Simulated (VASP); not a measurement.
# Ga2Mo (Fd-3m) in VASP: notebook

Runs on Ga2Mo. Level: PBE. Tasks: single point, relaxation of cell and atoms.

All numbers are computed with VASP 6.6.1; they aren't measurements. Logs are shortened: lines on timing, memory, paths and dates and some standing lists are left out, and cuts for length are marked.

### Step 1. The cell of the first run

The structure is cubic, space group Fd-3m (No. 227). The conventional cell has a = 7.124 Å, b = 7.124 Å, c = 7.124 Å, α = 90.00°, β = 90.00°, γ = 90.00°. Ga (site symmetry -3m) has 6 Ga at 2.52 Å and 6 Mo at 2.95 Å within 3.3 Å. Mo (site symmetry -43m) has 12 Ga at 2.95 Å and 4 Mo at 3.08 Å within 3.9 Å.

### Step 2. Single point, PBE

INCAR reads:

```
SYSTEM = Ga2Mo
PREC     = Accurate       ! precision mode
ENCUT    = 520            ! plane-wave cutoff, eV
EDIFF    = 1E-6           ! SCF threshold, eV
ISMEAR   = 0              ! smearing method
SIGMA    = 0.1            ! smearing width, eV
LREAL    = .False.        ! projectors in reciprocal space
LASPH    = .True.         ! aspherical terms in the spheres
NELM     = 80             ! most SCF steps
ALGO     = Normal         ! electronic algorithm
ISIF     = 2              ! what is computed and relaxed
LWAVE    = .False.        ! write WAVECAR
LCHARG   = .True.         ! write CHGCAR
GGA      = PE             ! functional
LELF     = .True.         ! ELF
LVHAR    = .True.       
NBANDS   = 49             ! bands
```

KPOINTS reads:

```
Automatic mesh
0
Gamma
  4 4 4
  0 0 0
```

POSCAR reads:

```
Ga2Mo
1.0
    0.0000000000      3.5620762872      3.5620762872
    3.5620762872      0.0000000000      3.5620762872
    3.5620762872      3.5620762872      0.0000000000
Ga Mo
4 2
Direct
    0.6250000000      0.6250000000      0.6250000000
    0.1250000000      0.6250000000      0.6250000000
    0.6250000000      0.6250000000      0.1250000000
    0.6250000000      0.1250000000      0.6250000000
    0.0000000000      0.0000000000      0.0000000000
    0.2500000000      0.2500000000      0.2500000000
```

Potentials or basis: VASP PAW PBE potentials, release 64 (Ga_d, Mo_sv).

Run with:

```bash
cat potpaw_PBE.64/Ga_d/POTCAR potpaw_PBE.64/Mo_sv/POTCAR > POTCAR
mpirun -np 1 vasp_std > vasp.out
```

OUTCAR:

```text
SYSTEM = Ga2Mo
   PREC = Accurate
   ENCUT = 520
   EDIFF = 1E-6
   ISMEAR = 0
   LREAL = .False.
   LASPH = .True.
   NELM = 80
   ISIF = 2
   GGA = PE

 ion  position               nearest neighbor table
   1  0.625  0.625  0.625-   2 2.52   3 2.52   4 2.52   3 2.52   4 2.52   2 2.52   6 2.95   5 2.95
                             6 2.95   5 2.95   6 2.95   5 2.95
   2  0.125  0.625  0.625-   1 2.52   3 2.52   4 2.52   1 2.52   3 2.52   4 2.52   5 2.95   6 2.95
                             5 2.95   5 2.95   6 2.95   6 2.95
   3  0.625  0.625  0.125-   1 2.52   1 2.52   2 2.52   4 2.52   4 2.52   2 2.52   6 2.95   5 2.95
                             6 2.95   5 2.95   6 2.95   5 2.95
   4  0.625  0.125  0.625-   1 2.52   3 2.52   1 2.52   2 2.52   3 2.52   2 2.52   5 2.95   6 2.95
                             5 2.95   6 2.95   6 2.95   5 2.95
   5  0.000  0.000  0.000-   1 2.95   3 2.95   4 2.95   1 2.95   2 2.95   3 2.95   1 2.95   2 2.95
                             4 2.95   2 2.95   3 2.95   4 2.95   6 3.08   6 3.08   6 3.08   6 3.08
   6  0.250  0.250  0.250-   2 2.95   3 2.95   4 2.95   1 2.95   2 2.95   4 2.95   1 2.95   2 2.95
                             3 2.95   1 2.95   3 2.95   4 2.95   5 3.08   5 3.08   5 3.08   5 3.08

  LATTYP: Found a face centered cubic cell.
 ALAT       =     7.1241525744

  Lattice vectors:

 A1 = (   0.0000000000,   3.5620762872,   3.5620762872)
 A2 = (   3.5620762872,   0.0000000000,   3.5620762872)
 A3 = (   3.5620762872,   3.5620762872,   0.0000000000)

Analysis of symmetry for initial positions (statically):
=====================================================================
 Subroutine PRICEL returns:
 Original cell was already a primitive cell.

 Routine SETGRP: Setting up the symmetry group for a
 face centered cubic supercell.

 Subroutine GETGRP returns: Found 48 space group operations
 (whereof 24 operations were pure point group operations)
 out of a pool of 48 trial point group operations.

The static configuration has the point symmetry T_d .
 The point group associated with its full space group is O_h .

Analysis of symmetry for dynamics (positions and initial velocities):
=====================================================================
 Subroutine PRICEL returns:
 Original cell was already a primitive cell.

 Routine SETGRP: Setting up the symmetry group for a
 face centered cubic supercell.

 Subroutine GETGRP returns: Found 48 space group operations
 (whereof 24 operations were pure point group operations)
 out of a pool of 48 trial point group operations.

The dynamic configuration has the point symmetry T_d .
 The point group associated with its full space group is O_h .

 Subroutine INISYM returns: Found 48 space group operations
 (whereof 24 operations are pure point group operations),
 and found     1 'primitive' translations

----------------------------------------------------------------------------------------

                                     Primitive cell

  volume of cell :      90.3940

  direct lattice vectors                    reciprocal lattice vectors
     0.000000000  3.562076287  3.562076287    -0.140367572  0.140367572  0.140367572
     3.562076287  0.000000000  3.562076287     0.140367572 -0.140367572  0.140367572
     3.562076287  3.562076287  0.000000000     0.140367572  0.140367572 -0.140367572

  length of vectors
     5.037536596  5.037536596  5.037536596     0.243123767  0.243123767  0.243123767

  position of ions in fractional coordinates (direct lattice)
     0.625000000  0.625000000  0.625000000
     0.125000000  0.625000000  0.625000000
     0.625000000  0.625000000  0.125000000
     0.625000000  0.125000000  0.625000000
     0.000000000  0.000000000  0.000000000
     0.250000000  0.250000000  0.250000000

  ion indices of the primitive-cell ions
   primitive index   ion index
                 1           1
                 2           2
                 3           3
                 4           4
                 5           5
                 6           6

----------------------------------------------------------------------------------------

 KPOINTS: Automatic mesh

Automatic generation of k-mesh.
 Grid dimensions read from file:
 generate k-points for:    4    4    4

 Generating k-lattice:

  Cartesian coordinates                     Fractional coordinates (reciprocal lattice)
    -0.035091893  0.035091893  0.035091893     0.250000000  0.000000000  0.000000000
     0.035091893 -0.035091893  0.035091893     0.000000000  0.250000000  0.000000000
     0.035091893  0.035091893 -0.035091893     0.000000000  0.000000000  0.250000000

  Length of vectors
     0.060780942  0.060780942  0.060780942

  Shift w.r.t. Gamma in fractional coordinates (k-lattice)
     0.000000000  0.000000000  0.000000000

 Subroutine IBZKPT returns following result:
 ===========================================

 Found      8 irreducible k-points:

 Following reciprocal coordinates:
            Coordinates               Weight
  0.000000  0.000000  0.000000      1.000000
  0.250000  0.000000  0.000000      8.000000
  0.500000  0.000000  0.000000      4.000000
  0.250000  0.250000  0.000000      6.000000
  0.500000  0.250000  0.000000     24.000000
 -0.250000  0.250000  0.000000     12.000000
  0.500000  0.500000  0.000000      3.000000
 -0.250000  0.500000  0.250000      6.000000
   k-points           NKPTS =      8   k-points in BZ     NKDIM =      8   number of bands    NBANDS=     49
   number of dos      NEDOS =    301   number of ions     NIONS =      6
   total plane-waves  NPLWV =  64000
   dimension x,y,z NGX =    40 NGY =   40 NGZ =   40
   dimension x,y,z NGXF=    80 NGYF=   80 NGZF=   80
   ions per type =               4   2
   NGX,Y,Z   is equivalent  to a cutoff of  13.20, 13.20, 13.20 a.u.
   NGXF,Y,Z  is equivalent  to a cutoff of  26.40, 26.40, 26.40 a.u.
 SYSTEM =  Ga2Mo
   PREC   = accura    normal or accurate (medium, high low for compatibility)
   ISTART =      0    job   : 0-new  1-cont  2-samecut
   ICHARG =      2    charge: 1-file 2-atom 10-const
   ISPIN  =      1    spin polarized calculation?
   LNONCOLLINEAR =      F non collinear calculations
   LSORBIT =      F    spin-orbit coupling
   LASPH  =      T    aspherical Exc in radial PAW
   ENCUT  =  520.0 eV  38.22 Ry    6.18 a.u.   9.37  9.37  9.37*2*pi/ulx,y,z
   NELM   =     80;   NELMIN=  2; NELMDL= -5     # of ELM steps
   EDIFF  = 0.1E-05   stopping-criterion for ELM
   LREAL  =      F    real-space projection
   EDIFFG = 0.1E-04   stopping-criterion for IOM
   NSW    =      0    number of steps for IOM
   IBRION =     -1    ionic relax: 0-MD 1-quasi-New 2-CG
   NFREE  =      0    steps in history (QN), initial steepest desc. (CG)
   ISIF   =      2    stress and relaxation
   ISYM   =      2    0-nonsym 1-usesym 2-fastsym
   POTIM  = 0.5000    time-step for ionic-motion
   TEBEG  =    0.0;   TEEND  =   0.0 temperature during run
   PSTRESS=    0.0 pullay stress
   NELECT =      80.0000    total number of electrons
   NUPDOWN=      -1.0000    fix difference up-down
   EMIN   =  10.00;   EMAX   =-10.00  energy-range for DOS
   EFERMI =   0.00;   METHOD = LEGACY
   ISMEAR =     0;   SIGMA  =   0.10  broadening in eV -4-tet -1-fermi 0-gaus
   EFERMI_NEDOS =   21; number of points for ismear=-14 and -15
   IALGO  =     38    algorithm
   IMIX   =      4    mixing-type and parameters
     AMIX     =   0.40;   BMIX     =  1.00
     AMIX_MAG =   1.60;   BMIX_MAG =  1.00
  volume/ion in A,a.u.               =      15.07       101.67
  Fermi-wavevector in a.u.,A,eV,Ry     =   1.571779  2.970233 33.613067  2.470491
  Thomas-Fermi vector in A             =   2.673312
   LORBIT       =      0    0 simple, 1 ext, 2 COOP (PROOUT), +10 PAW based schemes
   GGA     = PE    functional components
   LHFCALC =     F    Hartree Fock is set to
   AEXX    =    0.0000 exact exchange contribution
   IVDW    =     0    specifies the selected vdW correction
   LEPSILON=     F    determine dielectric tensor
   LRPA    =     F    only Hartree local field effects (RPA)
 non-spin polarized calculation
 Gauss-broadening in eV      SIGMA  =   0.10
  energy-cutoff  :      520.00
  volume of cell :       90.39
 maximum number of plane-waves:      2468
 NGX is ok and might be reduce to    40

 number of electron      80.0000026 magnetization

 Free energy of the ion-electron system (eV)
  ---------------------------------------------------
  ext. energy  EPLUGINS =         0.00000000
  ---------------------------------------------------
  free energy    TOTEN  =       -31.74082137 eV

  energy without entropy =      -31.72136520  energy(sigma->0) =      -31.73109328

 E-fermi :  10.0451     XC(G=0): -12.6905

 val. band max:        9.9160142655   @ k =   0.2500   0.2500   0.0000
 cond. band min:      10.0892611901   @ k =   0.5000   0.2500   0.0000
 fundamental gap:      0.1732469246
 Fermi energy:        10.0450662432

 k-point     1 :       0.0000    0.0000    0.0000
  band No.  band energies     occupation
      1     -51.2109      2.00000
      2     -51.1590      2.00000
      3     -25.3599      2.00000
      4     -25.3599      2.00000
      5     -25.3599      2.00000
      6     -25.2011      2.00000
[... 41 lines left out ...]
     48      14.2160      0.00000
     49      14.2160      0.00000

 k-point     2 :       0.2500    0.0000    0.0000
  band No.  band energies     occupation
      1     -51.2055      2.00000
      2     -51.1645      2.00000
      3     -25.3688      2.00000
      4     -25.3688      2.00000
      5     -25.3582      2.00000
      6     -25.2049      2.00000
[... 41 lines left out ...]
     48      13.7497      0.00000
     49      13.7497      0.00000

 k-point     3 :       0.5000    0.0000    0.0000
  band No.  band energies     occupation
      1     -51.1980      2.00000
      2     -51.1720      2.00000
      3     -25.3768      2.00000
      4     -25.3768      2.00000
      5     -25.3575      2.00000
      6     -25.2075      2.00000
[... 249 lines left out ...]
     48      14.5563      0.00000
     49      15.0747      0.00000

 k-point     8 :      -0.2500    0.5000    0.2500
  band No.  band energies     occupation
      1     -51.1850      2.00000
      2     -51.1850      2.00000
      3     -25.3953      2.00000
      4     -25.3953      2.00000
      5     -25.2817      2.00000
      6     -25.2817      2.00000
[... 41 lines left out ...]
     48      14.0944      0.00000
     49      15.0191      0.00000

------------------------ aborting loop because EDIFF is reached ----------------------------------------

  FORCE on cell =-STRESS in cart. coord.  units (eV):
  Direction    XX          YY          ZZ          XY          YZ          ZX
  --------------------------------------------------------------------------------------
  -------------------------------------------------------------------------------------
  Total        0.1984129      0.1984129      0.1984129      0.0000000      0.0000000      0.0000000
  in kB        3.5167451      3.5167451      3.5167451      0.0000000      0.0000000      0.0000000
  external PRESSURE =       3.5167451 kB  Pullay stress =       0.0000000 kB

 VOLUME and BASIS-vectors are now :
 -----------------------------------------------------------------------------
  energy-cutoff  :      520.00
  volume of cell :       90.39
      direct lattice vectors                 reciprocal lattice vectors
     0.000000000  3.562076287  3.562076287    -0.140367572  0.140367572  0.140367572
     3.562076287  0.000000000  3.562076287     0.140367572 -0.140367572  0.140367572
     3.562076287  3.562076287  0.000000000     0.140367572  0.140367572 -0.140367572

 POSITION                                       TOTAL-FORCE (eV/Angst)
 -----------------------------------------------------------------------------------
      4.45260      4.45260      4.45260         0.000000     -0.000000     -0.000000
      4.45260      2.67156      2.67156         0.000000     -0.000000     -0.000000
      2.67156      2.67156      4.45260         0.000000     -0.000000     -0.000000
      2.67156      4.45260      2.67156         0.000000     -0.000000     -0.000000
      0.00000      0.00000      0.00000        -0.000000      0.000000      0.000000
      1.78104      1.78104      1.78104        -0.000000      0.000000      0.000000
 -----------------------------------------------------------------------------------
    total drift:                                0.000000      0.000000      0.000000

  FREE ENERGIE OF THE ION-ELECTRON SYSTEM (eV)
  ---------------------------------------------------
  free  energy   TOTEN  =       -31.7408213660 eV

  energy  without entropy=      -31.7213652018  energy(sigma->0) =      -31.73109328
```

Wall time 33 s (1 thread of Intel Xeon 6975P-C (Granite Rapids), shared host); peak memory 0.24 GiB.

What came out:

```
Free energy            : -31.7408 eV
Pressure               : 0.4 GPa
Band gap on the k mesh : zero (bands 40 and 41 overlap by 0.87 eV)
```

Levels at points of the mesh, in eV from the Fermi level:
```
           k point  band 36  band 37  band 38  band 39  band 40  band 41  band 42  band 43  band 44  band 45
(0.00, 0.00, 0.00)    -4.37    -4.22    -4.22     0.43     0.43     0.43     0.52     0.62     0.62     2.90
(0.50, 0.00, 0.00)    -2.34    -2.34    -2.25    -0.15    -0.15     0.48     1.02     1.02     1.39     1.39
(0.50, 0.50, 0.00)    -1.97    -1.91    -1.91    -0.80    -0.80    -0.45    -0.45     0.92     0.92     4.15
```

Caveat: the k points lie up to 0.38 Å⁻¹ apart, too coarse for converged energies and pressures of a metal.

### Step 3. Single point, PBE

This run uses another cell than the first one, of 16.77 Å³/atom.

INCAR reads:

```
SYSTEM = Ga2Mo
PREC = Accurate
ENCUT = 520
EDIFF = 1E-6
ISMEAR = 0
SIGMA = 0.1
LREAL = .FALSE.
LASPH = .TRUE.
NELM = 80
ALGO = Fast
ISIF = 2
LWAVE = .FALSE.
LCHARG = .FALSE.
GGA = PE
NBANDS = 49
```

KPOINTS reads:

```
regular mesh
0
G
  4 4 4
  0 0 0
```

POSCAR, as its differences from that of step 2:

```diff
@@ -2,5 +2,5 @@
 1.0
-    0.0000000000      3.5620762872      3.5620762872
-    3.5620762872      0.0000000000      3.5620762872
-    3.5620762872      3.5620762872      0.0000000000
+    0.0000000000      3.6916516883      3.6916516883
+    3.6916516883      0.0000000000      3.6916516883
+    3.6916516883      3.6916516883      0.0000000000
 Ga Mo
```

Potentials or basis: VASP PAW PBE potentials, release 64 (Ga_d, Mo_sv).

Run with:

```bash
cat potpaw_PBE.64/Ga_d/POTCAR potpaw_PBE.64/Mo_sv/POTCAR > POTCAR
mpirun -np 1 vasp_std > vasp.out
```

Wall time 49 s (1 thread of Intel Xeon 6975P-C (Granite Rapids), shared host); peak memory 0.24 GiB.

The run converged. Its results:

* Free energy: -31.3288 eV
* Pressure: -12.0 GPa
* Band gap on the k mesh: zero (bands 40 and 41 overlap by 0.70 eV)

Levels at points of the mesh, in eV from the Fermi level:
| k point | band 36 | band 37 | band 38 | band 39 | band 40 | band 41 | band 42 | band 43 | band 44 | band 45 |
| --- | --- | --- | --- | --- | --- | --- | --- | --- | --- | --- |
| (0.00, 0.00, 0.00) | -3.89 | -3.66 | -3.66 | 0.20 | 0.20 | 0.20 | 0.29 | 0.52 | 0.52 | 2.51 |
| (0.50, 0.00, 0.00) | -2.05 | -2.05 | -1.99 | -0.12 | -0.12 | 0.40 | 0.88 | 0.88 | 0.99 | 0.99 |
| (0.50, 0.50, 0.00) | -1.70 | -1.62 | -1.62 | -0.68 | -0.68 | -0.35 | -0.35 | 0.80 | 0.80 | 3.83 |

Caveat: the k points lie up to 0.37 Å⁻¹ apart, too coarse for converged energies and pressures of a metal.

### Step 4. Relaxation of cell and atoms, PBE

This run uses another cell than the first one, of 16.77 Å³/atom.

INCAR reads:

```
PREC = Accurate
ENCUT = 600
EDIFF = 1E-6
ISMEAR = 0
SIGMA = 0.1
LREAL = F
LASPH = T
NELM = 60
ALGO = Normal
ISIF = 3
LWAVE = F
LCHARG = F
GGA = PE
IBRION = 2
NSW = 90
EDIFFG = -0.04
```

KPOINTS reads:

```
Automatic mesh
0
Gamma
  4 4 4
```

POSCAR is that of step 3.

Run with:

```bash
cat potpaw_PBE.64/Ga_d/POTCAR potpaw_PBE.64/Mo_sv/POTCAR > POTCAR
mpirun -np 1 vasp_std > vasp.out
```

It took 93 s on 1 thread of Intel Xeon 6975P-C (Granite Rapids), shared host; peak memory 0.28 GiB.

The run converged. Its results:

| Property | Result |
| --- | --- |
| Free energy | -31.7458 eV |
| Relaxed volume | 15.12 Å³/atom |
| Relaxed cell | a = 5.043 Å, b = 5.043 Å, c = 5.043 Å, α = 60.00°, β = 60.00°, γ = 60.00° |
| Space group after relaxing (to 0.1 Å) | Fd-3m (No. 227) |
| Energy gained by relaxing | 69.7 meV/atom |
| Ionic steps | 3 |
| Pressure after relaxing | -0.1 GPa |
| Band gap on the k mesh | zero (bands 40 and 41 overlap by 0.86 eV) |

The path:
| step | energy change (eV) | largest force (eV/Å) | pressure (GPa) | volume (Å³) |
| --- | --- | --- | --- | --- |
| 1 | 0.0000 | 0.0000 | -12.05 | 100.62 |
| 2 | -0.1052 | 0.0000 | 15.00 | 83.35 |
| 3 | -0.4180 | 0.0000 | -0.14 | 90.70 |

Final structure:
```
Ga Mo
1.0
     0.00000    3.56606    3.56606
     3.56606    0.00000    3.56606
     3.56606    3.56606    0.00000
Ga Mo
4 2
Direct
  0.62500 0.62500 0.62500
  0.12500 0.62500 0.62500
  0.62500 0.62500 0.12500
  0.62500 0.12500 0.62500
  0.00000 0.00000 0.00000
  0.25000 0.25000 0.25000
```

Levels at points of the mesh, in eV from the Fermi level:
| k point | band 36 | band 37 | band 38 | band 39 | band 40 | band 41 | band 42 | band 43 | band 44 | band 45 |
| --- | --- | --- | --- | --- | --- | --- | --- | --- | --- | --- |
| (0.00, 0.00, 0.00) | -4.36 | -4.20 | -4.20 | 0.42 | 0.42 | 0.42 | 0.51 | 0.62 | 0.62 | 2.89 |
| (0.50, 0.00, 0.00) | -2.33 | -2.33 | -2.24 | -0.15 | -0.15 | 0.47 | 1.01 | 1.01 | 1.38 | 1.38 |
| (0.50, 0.50, 0.00) | -1.96 | -1.90 | -1.90 | -0.80 | -0.80 | -0.44 | -0.44 | 0.91 | 0.91 | 4.14 |

Caveat: the k points lie up to 0.38 Å⁻¹ apart in the final cell, too coarse for converged energies and pressures of a metal.

### Step 5. Summary

| task | cell | cutoff (eV) | gap on the mesh (eV) | pressure (GPa) |
| --- | --- | --- | --- | --- |
| single point | a = 5.038 Å, angles 60.0°, 6 atoms | 520 | none | 0.4 |
| single point | a = 5.221 Å, angles 60.0°, 6 atoms | 520 | none | -12.0 |
| relaxation of cell and atoms | relaxed from a = 5.221 Å, angles 60.0°, 6 atoms | 600 | none | -0.1 |

Alike in all rows: level PBE; potentials or basis VASP PAW PBE potentials, release 64 (Ga_d, Mo_sv); no spin polarisation; k mesh 4 × 4 × 4; smearing gaussian 0.1 eV.

Caveats: all runs use coarse meshes.

Total energies depend on the potentials used, so only differences within one code and one set of settings carry meaning.

The gap in the log of VASP goes by the Fermi energy; the results here count the filled bands.